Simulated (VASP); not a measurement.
Wanted: the native input for a VASP 6.6.1 run.

| Property | Result |
| --- | --- |
| Task | single point |
| Functional | LDA |
| Potentials or basis | VASP PAW LDA potentials, release 64 (Ni) |
| Cutoff | 520 eV |
| k mesh | 11 × 11 × 11 |
| Occupations | fermi-dirac, width 0.05 eV |
| Spin | no spin polarisation |
| Dipole correction | no |
| Further INCAR settings | ALGO = Normal; EDIFF = 1e-06; NBANDS = 17 |

The structure of Ni lies in POSCAR:

```
Ni
1.0
    0.0000000000      2.7674309400      0.0000000000
    0.0000000000      0.0000000000      2.7674309400
    2.7674309400      0.0000000000      0.0000000000
Ni
2
Direct
    0.0000000000      0.0000000000      0.0000000000
    0.5000000000      0.5000000000      0.5000000000
```

One way to write it, as run:

INCAR

```
  PREC = Accurate
  ENCUT = 520
  EDIFF = 1E-6
  ISMEAR = -1
  SIGMA = 0.05
  LREAL = False
  LASPH = True
  NELM = 80
  ALGO = Normal
  ISIF = 2
  LWAVE = False
  LCHARG = True
  LELF = True
  LVHAR = True
  NBANDS = 17
```

KPOINTS

```
regular mesh
0
Gamma
  11 11 11
```

Potentials or basis: VASP PAW LDA potentials, release 64 (Ni).

Command:

```bash
$ cat potpaw_LDA.64/Ni/POTCAR > POTCAR
$ mpirun -np 1 vasp_std > vasp.out
```

It gave:

```json
{
  "Pressure": "-12.0 GPa",
  "Band gap on the k mesh": "zero (band 10 reaches 9.59 eV, above the bottom of band 11 at 9.03 eV)"
}
```

Caveat: the run has no spin polarisation.

Wall time 8.3 s on 1 thread of Intel(R) Xeon(R) Platinum 8488C (Sapphire Rapids) (shared host), peak memory 0.13 GiB.
